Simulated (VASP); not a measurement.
The system is CaF2.

```
Ca F
1.0
     0.00000    2.73100    2.73100
     2.73100    0.00000    2.73100
     2.73100    2.73100    0.00000
Ca F
1 2
Direct
  0.00000 0.00000 0.00000
  0.25000 0.25000 0.25000
  0.75000 0.75000 0.75000
```

Base run:

| Property | Result |
| --- | --- |
| Program | VASP 6.6.1 |
| Functional | r2SCAN |
| Potentials or basis | VASP PAW PBE potentials, release 64 (Ca_sv, F) |
| Cutoff | 660 eV |
| k mesh | 6 × 6 × 6 |
| Occupations | gaussian, width 0.01 eV |
| Spin | no spin polarisation |

Its results: band gap on the k mesh 7.95 eV (least direct gap 8.21 eV); pressure -0.7 GPa.

Q: The run is repeated on the same cell with these changes: functional from r2SCAN to BLYP; cutoff from 660 eV to 600 eV. What comes out?

A: Band gap on the k mesh 7.40 eV (least direct gap 7.65 eV); pressure 4.3 GPa.

Caveats: the PAW data sets were made with another functional, which shifts forces and pressure a little; the cell stands under pressure (at least some runs).

A k mesh can miss the band edges.

Wall times with 3 atoms in the input: BLYP single point, 32 s; r2SCAN single point, 57 s. They ran on one MPI rank of Intel Xeon Platinum 8259CL (Skylake/Cascade Lake). Launch command: `mpirun -np 1 vasp_std > vasp.out`. The times give a sense of scale, and aren't a controlled comparison. The hosts were shared with other jobs.
